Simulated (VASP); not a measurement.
# LiNbO3 (R-3c) in VASP: notebook, part 2 of 2

VASP 6.6.1. Earlier steps stand in the parts before.

### Step 5. Single point, PBE

This run uses another cell than the first one, of 9.55 Å³/atom.

INCAR

```
SYSTEM = LiNbO3
PREC = Accurate ; ENCUT = 520
EDIFF = 1E-6 ; ISMEAR = 0
SIGMA = 0.05 ; LREAL = .False.
LASPH = .True. ; NELM = 60
ALGO = Normal ; ISIF = 2
LWAVE = .False. ; LCHARG = .True.
GGA = PE ; LELF = .True.
LVHAR = .True. ; NBANDS = 45
```

KPOINTS

```
regular mesh
0
Gamma
  6 6 6
  0 0 0
```

POSCAR

```
LiNbO3
1.0
    2.4287000000      1.4022105988      4.6751000000
   -2.4287000000      1.4022105988      4.6751000000
    0.0000000000     -2.8044211975      4.6751000000
Li Nb O
2 2 6
Direct
    0.2500000000      0.2500000000      0.2500000000
    0.7500000000      0.7500000000      0.7500000000
    0.0000000000      0.0000000000      0.0000000000
    0.5000000000      0.5000000000      0.5000000000
    0.1303353734      0.3696646266      0.7500000000
    0.7500000000      0.1303353734      0.3696646266
    0.3696646266      0.7500000000      0.1303353734
    0.8696646266      0.6303353734      0.2500000000
    0.2500000000      0.8696646266      0.6303353734
    0.6303353734      0.2500000000      0.8696646266
```

Potentials or basis: VASP PAW PBE potentials, release 64 (Li_sv, Nb_sv, O).

Started as:

```console
$ cat potpaw_PBE.64/Li_sv/POTCAR potpaw_PBE.64/Nb_sv/POTCAR potpaw_PBE.64/O/POTCAR > POTCAR
$ mpirun -np 1 vasp_std > vasp.out
```

OUTCAR:

```text
SYSTEM = LiNbO3
   PREC = Accurate
   ENCUT = 520
   EDIFF = 1E-6
   ISMEAR = 0
   LREAL = .False.
   LASPH = .True.
   NELM = 60
   ISIF = 2
   GGA = PE

 ion  position               nearest neighbor table
   1  0.250  0.250  0.250-   9 1.85  10 1.85   8 1.85
   2  0.750  0.750  0.750-   6 1.85   7 1.85   5 1.85
   3  0.000  0.000  0.000-   6 1.92   9 1.92   8 1.92   5 1.92   7 1.92  10 1.92
   4  0.500  0.500  0.500-   7 1.92  10 1.92   8 1.92   5 1.92   9 1.92   6 1.92
   5  0.130  0.370  0.750-   2 1.85   3 1.92   4 1.92
   6  0.750  0.130  0.370-   2 1.85   3 1.92   4 1.92
   7  0.370  0.750  0.130-   2 1.85   4 1.92   3 1.92
   8  0.870  0.630  0.250-   1 1.85   3 1.92   4 1.92
   9  0.250  0.870  0.630-   1 1.85   3 1.92   4 1.92
  10  0.630  0.250  0.870-   1 1.85   4 1.92   3 1.92

  LATTYP: Found a trigonal (rhomboedric) cell.
 ALAT       =     5.4517280071
 COS(alpha) =     0.6030741525

  Lattice vectors:

 A1 = (   2.4287000000,   1.4022105988,   4.6751000000)
[... 204 lines left out ...]
  band No.  band energies     occupation
      1     -49.2409      2.00000
      2     -49.2143      2.00000
      3     -37.8117      2.00000
      4     -37.8086      2.00000
      5     -25.7295      2.00000
      6     -25.6888      2.00000
[... 1141 lines left out ...]
     44      15.1677      0.00000
     45      15.7817      0.00000

 [... further k-points ...]

------------------------ aborting loop because EDIFF is reached ----------------------------------------

  FORCE on cell =-STRESS in cart. coord.  units (eV):
  Direction    XX          YY          ZZ          XY          YZ          ZX
  --------------------------------------------------------------------------------------
  -------------------------------------------------------------------------------------
  Total       24.2060786     24.2060786     13.9337878      0.0000000      0.0000000     -0.0000000
  in kB      405.9810370    405.9810370    233.6955819      0.0000000      0.0000000     -0.0000000
  external PRESSURE =     348.5525520 kB  Pullay stress =       0.0000000 kB

 VOLUME and BASIS-vectors are now :
 -----------------------------------------------------------------------------
  energy-cutoff  :      520.00
  volume of cell :       95.53
      direct lattice vectors                 reciprocal lattice vectors
     2.428700000  1.402210599  4.675100000     0.205871454  0.118859939  0.071299723
    -2.428700000  1.402210599  4.675100000    -0.205871454  0.118859939  0.071299723
     0.000000000 -2.804421197  4.675100000     0.000000000 -0.237719879  0.071299723

 POSITION                                       TOTAL-FORCE (eV/Angst)
 -----------------------------------------------------------------------------------
      0.00000      0.00000      3.50632         0.000000      0.000000      0.000000
      0.00000      0.00000     10.51897         0.000000      0.000000      0.000000
      0.00000      0.00000      0.00000         0.000000      0.000000      0.000000
      0.00000      0.00000      7.01265         0.000000      0.000000      0.000000
     -0.58126     -1.40221      5.84387        -1.151966      0.000000     -0.000000
      1.50498      0.19772      5.84387         0.575983     -0.997632      0.000000
     -0.92372      1.20449      5.84387         0.575983      0.997632      0.000000
      0.58126      1.40221      8.18142         1.151966      0.000000     -0.000000
     -1.50498     -0.19772      8.18142        -0.575983      0.997632      0.000000
      0.92372     -1.20449      8.18142        -0.575983     -0.997632      0.000000
 -----------------------------------------------------------------------------------
    total drift:                               -0.000000     -0.000000     -0.000000

  FREE ENERGIE OF THE ION-ELECTRON SYSTEM (eV)
  ---------------------------------------------------
  free  energy   TOTEN  =       -78.1439072811 eV

  energy  without entropy=      -78.1439072811  energy(sigma->0) =      -78.14390728
```

OSZICAR:

```text
N       E                     dE             d eps       ncg     rms          rms(c)
DAV:   1     0.759931433831E+03    0.75993E+03   -0.37273E+04  2880   0.162E+03
DAV:   2    -0.284703117328E+02   -0.78840E+03   -0.76026E+03  3647   0.560E+02
DAV:   3    -0.900355694483E+02   -0.61565E+02   -0.60989E+02  4328   0.146E+02
DAV:   4    -0.957954426118E+02   -0.57599E+01   -0.57391E+01  5088   0.390E+01
DAV:   5    -0.960300238701E+02   -0.23458E+00   -0.23448E+00  4286   0.633E+00    0.294E+01
DAV:   6    -0.777897845761E+02    0.18240E+02   -0.74837E+01  4472   0.540E+01    0.878E+00
DAV:   7    -0.780900079459E+02   -0.30022E+00   -0.62209E+00  4816   0.127E+01    0.602E+00
DAV:   8    -0.781260940012E+02   -0.36086E-01   -0.55907E-01  4008   0.472E+00    0.132E+00
DAV:   9    -0.781396660679E+02   -0.13572E-01   -0.64743E-02  4875   0.126E+00    0.746E-01
DAV:  10    -0.781442208905E+02   -0.45548E-02   -0.15074E-02  3510   0.896E-01    0.139E-01
DAV:  11    -0.781438420850E+02    0.37881E-03   -0.20013E-03  3859   0.354E-01    0.523E-02
DAV:  12    -0.781439070104E+02   -0.64925E-04   -0.18676E-04  4528   0.849E-02    0.118E-02
DAV:  13    -0.781439073804E+02   -0.37006E-06   -0.18870E-05  4294   0.322E-02    0.700E-03
DAV:  14    -0.781439072811E+02    0.99370E-07   -0.86587E-07  2088   0.774E-03
   1 F= -.78143907E+02 E0= -.78143907E+02  d E =-.162446E-13
```

stdout:

```text
POSCAR found type information on POSCAR LiNbO
 POSCAR found :  3 types and      10 ions
 scaLAPACK will be used
 LDA part: xc-table for (Slater+PW92), standard interpolation
 POSCAR, INCAR and KPOINTS ok, starting setup
 FFT: planning ... GRIDC
 FFT: planning ... GRID_SOFT
 FFT: planning ... GRID
 WAVECAR not read
 entering main loop
```

Wall time 1.8 min (1 thread of Intel Xeon 6975P-C (Granite Rapids), shared host); peak memory 0.3 GiB.

What came out:

| Quantity | Value |
| --- | --- |
| Free energy | -78.1439 eV |
| Largest force | 1.152 eV/Å |
| Band gap on the k mesh | 2.72 eV (least direct gap 2.86 eV) |

Forces in eV/Å, atoms in the order of the input:
```
Li   0.000  0.000  0.000
Li   0.000  0.000  0.000
Nb   0.000  0.000  0.000
Nb   0.000  0.000  0.000
O   -1.152  0.000  0.000
O    0.576 -0.998  0.000
O    0.576  0.998  0.000
O    1.152  0.000  0.000
O   -0.576  0.998  0.000
O   -0.576 -0.998  0.000
```

Levels at points of the mesh, in eV from the valence-band top:
| k point | band 32 | band 33 | band 34 | band 35 | band 36 | band 37 |
| --- | --- | --- | --- | --- | --- | --- |
| (0.00, 0.00, 0.00) | -0.23 | -0.09 | -0.09 | 2.77 | 2.77 | 3.34 |
| (0.50, 0.00, 0.00) | -0.51 | -0.31 | -0.31 | 4.51 | 4.51 | 4.68 |
| (0.50, 0.50, 0.00) | -0.52 | -0.36 | -0.25 | 2.72 | 4.14 | 4.61 |
| (0.50, 0.50, 0.50) | -0.22 | -0.22 | -0.22 | 5.03 | 5.03 | 5.03 |

Caveat: the cutoff is under 1.25 times the usual one of these potentials, so pressure, stress and relaxed cells hold a basis-set (Pulay) error; forces of over 1 eV/Å act on the atoms, so gaps and moduli don't describe the material at rest.

### Step 6. Overview

```csv
cell,gap on the mesh (eV),largest force (eV/Å)
"a = 5.693 Å, angles 54.6°, 10 atoms",2.26,0.27
"a = 5.452 Å, angles 60.2°, 10 atoms",2.17,0.55
"a = 5.602 Å, angles 57.0°, 10 atoms",2.29,0.44
"a = 5.452 Å, angles 52.9°, 10 atoms",2.72,1.15
```

Alike in all rows: task single point; level PBE; potentials or basis VASP PAW PBE potentials, release 64 (Li_sv, Nb_sv, O); no spin polarisation; k mesh 6 × 6 × 6; cutoff (eV) 520; smearing gaussian 0.05 eV.

Caveats: the cutoff is under 1.25 times the usual one of these potentials, so pressure, stress and relaxed cells hold a basis-set (Pulay) error; forces of over 1 eV/Å act on the atoms, so gaps and moduli don't describe the material at rest (at least some runs).

Total energies depend on the potentials used, so only differences within one code and one set of settings carry meaning.
